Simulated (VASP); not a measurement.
# Ga30GeP32 (a cell with a defect) in VASP: single point with PBEsol

Aim: the single point of Ga30GeP32 (a cell with a defect) with PBEsol.

Program: VASP 6.6.1. These are calculated values, not measurements. Logs are shortened: lines on timing, memory, paths and dates and some standing lists are left out, and cuts for length are marked.

## Step 1: The cell of the first run

The cell holds a defect, 63 atoms: a = 10.877 Å, b = 10.877 Å, c = 10.877 Å, α = 90.00°, β = 90.00°, γ = 90.00°.

## Step 2: Single point, PBEsol

Contents of INCAR:

```
SYSTEM = Ga30GeP32
ALGO     = Normal         ! electronic algorithm
EDIFF    = 1E-6           ! SCF threshold, eV
ENCUT    = 410            ! plane-wave cutoff, eV
GGA      = PS             ! functional
GGA_COMPAT= .FALSE.      
ISIF     = 2              ! what is computed and relaxed
ISMEAR   = -1             ! smearing method
ISYM     = 0            
LASPH    = .TRUE.         ! aspherical terms in the spheres
LCHARG   = .FALSE.        ! write CHGCAR
LREAL    = Auto         
LWAVE    = .FALSE.        ! write WAVECAR
NBANDS   = 319            ! bands
NELM     = 120            ! most SCF steps
PREC     = Accurate       ! precision mode
SIGMA    = 0.05           ! smearing width, eV
```

Contents of KPOINTS:

```
Automatic mesh
0
Gamma
  1 1 1
  0.25 0.25 0.25
```

Contents of POSCAR:

```
Ga30GeP32
1.0
   10.8769760000      0.0000000000      0.0000000000
    0.0000000000     10.8769760000      0.0000000000
    0.0000000000      0.0000000000     10.8769760000
Ga Ge P
30 1 32
Direct
    0.0007270000      0.0011210000      0.0009640000
    0.0051920000      0.0054610000      0.5045780000
    0.0010670000      0.4992030000      0.9997840000
    0.0050700000      0.4955650000      0.4985360000
    0.4989090000      0.0013650000      0.9997900000
    0.4951900000      0.0054200000      0.4985650000
    0.4997330000      0.5000940000      0.9988610000
    0.2490450000      0.2492900000      0.9993590000
    0.2510030000      0.7493130000      0.9994560000
    0.2491950000      0.7504970000      0.5017280000
    0.7489450000      0.2513110000      0.9994780000
    0.7501560000      0.2494180000      0.5017270000
    0.7504790000      0.7508350000      0.0004070000
    0.7509000000      0.7512760000      0.4997520000
    0.2534790000      0.0043510000      0.2540680000
    0.2469210000      0.0046990000      0.7464800000
    0.2475620000      0.4935790000      0.2538200000
    0.2559090000      0.4933810000      0.7423410000
    0.7508500000      0.0018540000      0.2513630000
    0.7498670000      0.0012480000      0.7499440000
    0.7503890000      0.5017630000      0.2505100000
    0.7500560000      0.4978890000      0.7505540000
    0.0040500000      0.2538320000      0.2540990000
    0.0044750000      0.2472000000      0.7464060000
    0.0015240000      0.7511020000      0.2513540000
    0.0009700000      0.7501050000      0.7500030000
    0.4932400000      0.2479210000      0.2539170000
    0.4931760000      0.2563610000      0.7423700000
    0.5014700000      0.7506520000      0.2505810000
    0.4976300000      0.7502390000      0.7505680000
    0.4936090000      0.4939000000      0.5067970000
    0.1249770000      0.1253350000      0.1262740000
    0.1351680000      0.1353350000      0.6156160000
    0.1253370000      0.6242920000      0.1262560000
    0.1253700000      0.6233720000      0.6252700000
    0.6239620000      0.1256590000      0.1263010000
    0.6230810000      0.1256660000      0.6252800000
    0.6246350000      0.6249130000      0.1242240000
    0.6239310000      0.6242070000      0.6236150000
    0.3745340000      0.3748520000      0.1240720000
    0.3573160000      0.3576050000      0.6028440000
    0.3745200000      0.8749550000      0.1256650000
    0.3743810000      0.8762830000      0.6249650000
    0.8746790000      0.3747780000      0.1256360000
    0.8760440000      0.3746440000      0.6249180000
    0.8750540000      0.8753340000      0.1255700000
    0.8756230000      0.8758860000      0.6249870000
    0.3647540000      0.1343180000      0.3838110000
    0.3746830000      0.1264150000      0.8724230000
    0.3756190000      0.6228990000      0.3760470000
    0.3732570000      0.6226860000      0.8728590000
    0.8761070000      0.1261110000      0.3756010000
    0.8753350000      0.1251060000      0.8748570000
    0.8765200000      0.6244510000      0.3752590000
    0.8745840000      0.6249260000      0.8744680000
    0.1340410000      0.3651460000      0.3837560000
    0.1261100000      0.3749000000      0.8724760000
    0.1257960000      0.8763580000      0.3755980000
    0.1247600000      0.8756930000      0.8748910000
    0.6226420000      0.3759250000      0.3760420000
    0.6224440000      0.3736680000      0.8728990000
    0.6241230000      0.8768970000      0.3752740000
    0.6246360000      0.8748920000      0.8744180000
```

Potentials or basis: VASP PAW PBE potentials, release 64 (Ga_d, Ge_d, P).

On the command line:

```sh
$ cat potpaw_PBE.64/Ga_d/POTCAR potpaw_PBE.64/Ge_d/POTCAR potpaw_PBE.64/P/POTCAR > POTCAR
$ mpirun -np 1 vasp_std > vasp.out
```

OUTCAR:

```text
SYSTEM = Ga30GeP32
   EDIFF = 1E-6
   ENCUT = 410
   GGA = PS
   ISIF = 2
   ISMEAR = -1
   ISYM = 0
   LASPH = .TRUE.
   LREAL = Auto
   NELM = 120
   PREC = Accurate

 ion  position               nearest neighbor table
   1  0.001  0.001  0.001-  32 2.35  53 2.36  59 2.36  46 2.36
   2  0.005  0.005  0.505-  33 2.34  58 2.38  52 2.38  47 2.38
   3  0.001  0.499  1.000-  34 2.36  44 2.37  57 2.37  55 2.37
   4  0.005  0.496  0.499-  56 2.35  35 2.35  45 2.36  54 2.39
   5  0.499  0.001  1.000-  36 2.36  49 2.37  42 2.37  63 2.37
   6  0.495  0.005  0.499-  48 2.35  37 2.35  43 2.36  62 2.39
[... 24 lines left out ...]
  31  0.494  0.494  0.507-  41 2.34  39 2.37  50 2.37  60 2.37
  32  0.125  0.125  0.126-   1 2.35   8 2.35  23 2.37  15 2.37
  33  0.135  0.135  0.616-   2 2.34  16 2.35  24 2.35
  34  0.125  0.624  0.126-  25 2.36   3 2.36   9 2.37  17 2.39
  35  0.125  0.623  0.625-  10 2.35   4 2.35  26 2.36  18 2.37
  36  0.624  0.126  0.126-  19 2.36   5 2.36  11 2.37  27 2.39
  37  0.623  0.126  0.625-  12 2.35   6 2.35  20 2.36  28 2.37
  38  0.625  0.625  0.124-   7 2.36  21 2.36  29 2.36  13 2.36
  39  0.624  0.624  0.624-  14 2.37  31 2.37  30 2.38  22 2.38
  40  0.375  0.375  0.124-   7 2.36  17 2.36  27 2.36   8 2.36
  41  0.357  0.358  0.603-  31 2.34  28 2.39  18 2.39
  42  0.375  0.875  0.126-   9 2.36  29 2.36   5 2.37  15 2.38
  43  0.374  0.876  0.625-  10 2.35  30 2.35   6 2.36  16 2.37
  44  0.875  0.375  0.126-  11 2.36  21 2.36   3 2.37  23 2.38
  45  0.876  0.375  0.625-  12 2.35  22 2.35   4 2.36  24 2.37
  46  0.875  0.875  0.126-  13 2.35   1 2.36  25 2.36  19 2.36
  47  0.876  0.876  0.625-  14 2.35  20 2.36  26 2.36   2 2.38
  48  0.365  0.134  0.384-  15 2.34  27 2.34   6 2.35
  49  0.375  0.126  0.872-   8 2.36  16 2.36   5 2.37  28 2.38
  50  0.376  0.623  0.376-  31 2.37  29 2.38  10 2.38  17 2.38
  51  0.373  0.623  0.873-  30 2.35   7 2.36   9 2.36  18 2.37
  52  0.876  0.126  0.376-  19 2.35  12 2.36  23 2.37   2 2.38
  53  0.875  0.125  0.875-  20 2.35   1 2.36  11 2.37  24 2.39
  54  0.877  0.624  0.375-  21 2.35  25 2.36  14 2.37   4 2.39
  55  0.875  0.625  0.874-  22 2.36  13 2.36  26 2.36   3 2.37
  56  0.134  0.365  0.384-  23 2.34  17 2.34   4 2.35
  57  0.126  0.375  0.872-   8 2.36  24 2.36   3 2.37  18 2.38
  58  0.126  0.876  0.376-  25 2.35  10 2.36  15 2.37   2 2.38
  59  0.125  0.876  0.875-  26 2.35   1 2.36   9 2.37  16 2.38
  60  0.623  0.376  0.376-  31 2.37  21 2.38  27 2.38  12 2.38
  61  0.622  0.374  0.873-  22 2.35   7 2.36  11 2.36  28 2.37
  62  0.624  0.877  0.375-  29 2.35  19 2.36  14 2.37   6 2.39
  63  0.625  0.875  0.874-  30 2.36  13 2.36  20 2.36   5 2.37

IMPORTANT INFORMATION: All symmetrisations will be switched off!
NOSYMM: (Re-)initialisation of all symmetry stuff for point group C_1.

----------------------------------------------------------------------------------------

                                     Primitive cell

  volume of cell :    1286.8399

  direct lattice vectors                    reciprocal lattice vectors
    10.876976000  0.000000000  0.000000000     0.091937318  0.000000000  0.000000000
     0.000000000 10.876976000  0.000000000     0.000000000  0.091937318  0.000000000
     0.000000000  0.000000000 10.876976000     0.000000000  0.000000000  0.091937318

  length of vectors
    10.876976000 10.876976000 10.876976000     0.091937318  0.091937318  0.091937318

  position of ions in fractional coordinates (direct lattice)
     0.000727000  0.001121000  0.000964000
     0.005192000  0.005461000  0.504578000
     0.001067000  0.499203000  0.999784000
     0.005070000  0.495565000  0.498536000
     0.498909000  0.001365000  0.999790000
     0.495190000  0.005420000  0.498565000
[... 55 lines left out ...]
     0.624123000  0.876897000  0.375274000
     0.624636000  0.874892000  0.874418000

  ion indices of the primitive-cell ions
   primitive index   ion index
                 1           1
                 2           2
                 3           3
                 4           4
                 5           5
                 6           6
[... 55 lines left out ...]
                62          62
                63          63

----------------------------------------------------------------------------------------

 KPOINTS: Automatic mesh

Automatic generation of k-mesh.
 Grid dimensions read from file:
 generate k-points for:    1    1    1

 Generating k-lattice:

  Cartesian coordinates                     Fractional coordinates (reciprocal lattice)
     0.091937318  0.000000000  0.000000000     1.000000000  0.000000000  0.000000000
     0.000000000  0.091937318  0.000000000     0.000000000  1.000000000  0.000000000
     0.000000000  0.000000000  0.091937318     0.000000000  0.000000000  1.000000000

  Length of vectors
     0.091937318  0.091937318  0.091937318

  Shift w.r.t. Gamma in fractional coordinates (k-lattice)
     0.250000000  0.250000000  0.250000000

 Subroutine IBZKPT returns following result:
 ===========================================

 Found      4 irreducible k-points:

 Following reciprocal coordinates:
            Coordinates               Weight
  0.250000  0.250000  0.250000      2.000000
 -0.250000  0.250000  0.250000      2.000000
 -0.250000 -0.250000  0.250000      2.000000
  0.250000 -0.250000  0.250000      2.000000
   k-points           NKPTS =      4   k-points in BZ     NKDIM =      4   number of bands    NBANDS=    319
   number of dos      NEDOS =    301   number of ions     NIONS =     63
   total plane-waves  NPLWV = 373248
   dimension x,y,z NGX =    72 NGY =   72 NGZ =   72
   dimension x,y,z NGXF=   144 NGYF=  144 NGZF=  144
   ions per type =              30   1  32
   NGX,Y,Z   is equivalent  to a cutoff of  11.00, 11.00, 11.00 a.u.
   NGXF,Y,Z  is equivalent  to a cutoff of  22.01, 22.01, 22.01 a.u.
 SYSTEM =  Ga30GeP32
   PREC   = accura    normal or accurate (medium, high low for compatibility)
   ISTART =      0    job   : 0-new  1-cont  2-samecut
   ICHARG =      2    charge: 1-file 2-atom 10-const
   ISPIN  =      1    spin polarized calculation?
   LNONCOLLINEAR =      F non collinear calculations
   LSORBIT =      F    spin-orbit coupling
   LASPH  =      T    aspherical Exc in radial PAW
   ENCUT  =  410.0 eV  30.13 Ry    5.49 a.u.  17.96 17.96 17.96*2*pi/ulx,y,z
   NELM   =    120;   NELMIN=  2; NELMDL= -5     # of ELM steps
   EDIFF  = 0.1E-05   stopping-criterion for ELM
   LREAL  =      T    real-space projection
   EDIFFG = 0.1E-04   stopping-criterion for IOM
   NSW    =      0    number of steps for IOM
   IBRION =     -1    ionic relax: 0-MD 1-quasi-New 2-CG
   NFREE  =      0    steps in history (QN), initial steepest desc. (CG)
   ISIF   =      2    stress and relaxation
   ISYM   =      0    0-nonsym 1-usesym 2-fastsym
   POTIM  = 0.5000    time-step for ionic-motion
   TEBEG  =    0.0;   TEEND  =   0.0 temperature during run
   PSTRESS=    0.0 pullay stress
   NELECT =     564.0000    total number of electrons
   NUPDOWN=      -1.0000    fix difference up-down
   EMIN   =  10.00;   EMAX   =-10.00  energy-range for DOS
   EFERMI =   0.00;   METHOD = LEGACY
   ISMEAR =    -1;   SIGMA  =   0.05  broadening in eV -4-tet -1-fermi 0-gaus
   EFERMI_NEDOS =   21; number of points for ismear=-14 and -15
   IALGO  =     38    algorithm
   IMIX   =      4    mixing-type and parameters
     AMIX     =   0.40;   BMIX     =  1.00
     AMIX_MAG =   1.60;   BMIX_MAG =  1.00
  volume/ion in A,a.u.               =      20.43       137.84
  Fermi-wavevector in a.u.,A,eV,Ry     =   1.243540  2.349950 21.039931  1.546391
  Thomas-Fermi vector in A             =   2.377846
   LORBIT       =      0    0 simple, 1 ext, 2 COOP (PROOUT), +10 PAW based schemes
   GGA     = PS    functional components
   LHFCALC =     F    Hartree Fock is set to
   AEXX    =    0.0000 exact exchange contribution
   IVDW    =     0    specifies the selected vdW correction
   LEPSILON=     F    determine dielectric tensor
   LRPA    =     F    only Hartree local field effects (RPA)
 non-spin polarized calculation
  energy-cutoff  :      410.00
  volume of cell :     1286.84
 maximum number of plane-waves:     24252
   NGX = 35   NGY = 35   NGZ = 35

 number of electron     563.9999885 magnetization

 Free energy of the ion-electron system (eV)
  ---------------------------------------------------
  ext. energy  EPLUGINS =         0.00000000
  ---------------------------------------------------
  free energy    TOTEN  =      -311.39525150 eV

  energy without entropy =     -311.28563230  energy(sigma->0) =     -311.34044190

 E-fermi :   4.5271     XC(G=0):  -9.9917

 val. band max:        4.4722923712   @ k =  -0.2500  -0.2500   0.2500
 cond. band min:       4.5578113298   @ k =   0.2500   0.2500   0.2500
 fundamental gap:      0.0855189586
 Fermi energy:         4.5271417272

 k-point     1 :       0.2500    0.2500    0.2500
  band No.  band energies     occupation
      1     -20.2488      2.00000
      2     -20.2475      2.00000
      3     -20.2187      2.00000
      4     -20.2047      2.00000
      5     -20.2032      2.00000
      6     -10.2286      2.00000
[... 1177 lines left out ...]
    293       7.0178      0.00000
    294       7.0484      0.00000
 [bands above 294 left out]

------------------------ aborting loop because EDIFF is reached ----------------------------------------

  FORCE on cell =-STRESS in cart. coord.  units (eV):
  Direction    XX          YY          ZZ          XY          YZ          ZX
  --------------------------------------------------------------------------------------
  -------------------------------------------------------------------------------------
  Total       -9.9814436     -9.9698746    -10.7414661      2.7754592      1.0870722      1.1318406
  in kB      -12.4273757    -12.4129718    -13.3736402      3.4555798      1.3534570      1.4091958
  external PRESSURE =     -12.7379959 kB  Pullay stress =       0.0000000 kB

 VOLUME and BASIS-vectors are now :
 -----------------------------------------------------------------------------
  energy-cutoff  :      410.00
  volume of cell :     1286.84
      direct lattice vectors                 reciprocal lattice vectors
    10.876976000  0.000000000  0.000000000     0.091937318  0.000000000  0.000000000
     0.000000000 10.876976000  0.000000000     0.000000000  0.091937318  0.000000000
     0.000000000  0.000000000 10.876976000     0.000000000  0.000000000  0.091937318

 POSITION                                       TOTAL-FORCE (eV/Angst)
 -----------------------------------------------------------------------------------
      0.00791      0.01219      0.01049        -0.020691     -0.023137     -0.026604
      0.05647      0.05940      5.48828        -0.006175     -0.006522     -0.006614
      0.01161      5.42982     10.87463        -0.003988      0.008081     -0.024567
      0.05515      5.39025      5.42256        -0.022286     -0.022062     -0.093304
      5.42662      0.01485     10.87469         0.009257     -0.004020     -0.025146
      5.38617      0.05895      5.42288        -0.019452     -0.025610     -0.090728
[... 55 lines left out ...]
      6.78857      9.53799      4.08185         0.010359      0.018026      0.061611
      6.79415      9.51618      9.51102         0.010306      0.008221      0.026892
 -----------------------------------------------------------------------------------
    total drift:                               -0.000454      0.001408     -0.004596

  FREE ENERGIE OF THE ION-ELECTRON SYSTEM (eV)
  ---------------------------------------------------
  free  energy   TOTEN  =      -311.3952515047 eV

  energy  without entropy=     -311.2856322952  energy(sigma->0) =     -311.34044190
```

It took 89 min on 1 thread of AMD EPYC 7R13, shared host; peak memory 1.2 GiB.

What came out:

```
Free energy            : -311.3953 eV
Pressure               : -1.3 GPa
Largest force          : 0.267 eV/Å
Band gap on the k mesh : 0.01 eV
```

Forces in eV/Å, atoms in the order of the input:
```
Ga  -0.021 -0.023 -0.027
Ga  -0.006 -0.007 -0.007
Ga  -0.004  0.008 -0.025
Ga  -0.022 -0.022 -0.093
Ga   0.009 -0.004 -0.025
Ga  -0.019 -0.026 -0.091
Ga  -0.038 -0.039  0.002
Ga   0.001  0.001 -0.015
Ga  -0.122  0.000  0.004
Ga  -0.009 -0.017 -0.003
Ga   0.002 -0.122  0.003
Ga  -0.012 -0.003 -0.003
Ga  -0.014 -0.016 -0.029
Ga   0.004  0.001 -0.131
Ga  -0.053  0.003  0.007
Ga  -0.063 -0.020 -0.046
Ga  -0.050 -0.019 -0.017
Ga  -0.096  0.002 -0.012
Ga  -0.032 -0.033 -0.034
Ga  -0.010 -0.019 -0.019
Ga  -0.005 -0.004 -0.011
Ga   0.007 -0.021 -0.042
Ga   0.006 -0.053  0.007
Ga  -0.020 -0.067 -0.043
Ga  -0.031 -0.030 -0.033
Ga  -0.019 -0.007 -0.021
Ga  -0.020 -0.053 -0.020
Ga   0.000 -0.102 -0.014
Ga  -0.002 -0.004 -0.013
Ga  -0.024  0.009 -0.039
Ge   0.008  0.007 -0.092
P    0.009  0.004  0.015
P   -0.002  0.003 -0.060
P    0.062  0.011  0.015
P    0.032  0.011  0.026
P    0.010  0.061  0.016
P    0.006  0.033  0.028
P    0.018  0.023  0.016
P   -0.010 -0.014  0.103
P    0.020  0.018  0.028
P    0.168  0.165  0.126
P    0.033 -0.002  0.009
P    0.014  0.016  0.032
P   -0.003  0.035  0.010
P    0.014  0.012  0.031
P    0.024  0.027  0.029
P   -0.003 -0.004  0.040
P   -0.045  0.000  0.058
P    0.013  0.027  0.024
P    0.016  0.026  0.033
P    0.099 -0.003  0.004
P    0.010  0.012 -0.007
P    0.014  0.059  0.007
P    0.018  0.011  0.063
P    0.008  0.012  0.026
P   -0.004 -0.045  0.061
P    0.026  0.016  0.021
P    0.013  0.011 -0.009
P    0.057  0.012  0.009
P    0.025  0.016  0.035
P   -0.007  0.097  0.004
P    0.010  0.018  0.062
P    0.010  0.008  0.027
```

Stress tensor (GPa, compression positive):
```
-1.24  0.35  0.14
 0.35 -1.24  0.14
 0.14  0.14 -1.34
```

Levels at points of the mesh, in eV from the valence-band top:
| k point | band 280 | band 281 | band 282 | band 283 | band 284 | band 285 |
| --- | --- | --- | --- | --- | --- | --- |
| (0.25, 0.25, 0.25) | -0.49 | -0.48 | 0.00 | 0.02 | 1.52 | 1.70 |

Caveat: the smearing spreads over this small gap; semilocal functionals underestimate gaps, and a narrow one can read as zero; the PAW data sets were made with another functional, which shifts forces and pressure a little.

The gap in the log of VASP goes by the Fermi energy; the results here count the filled bands.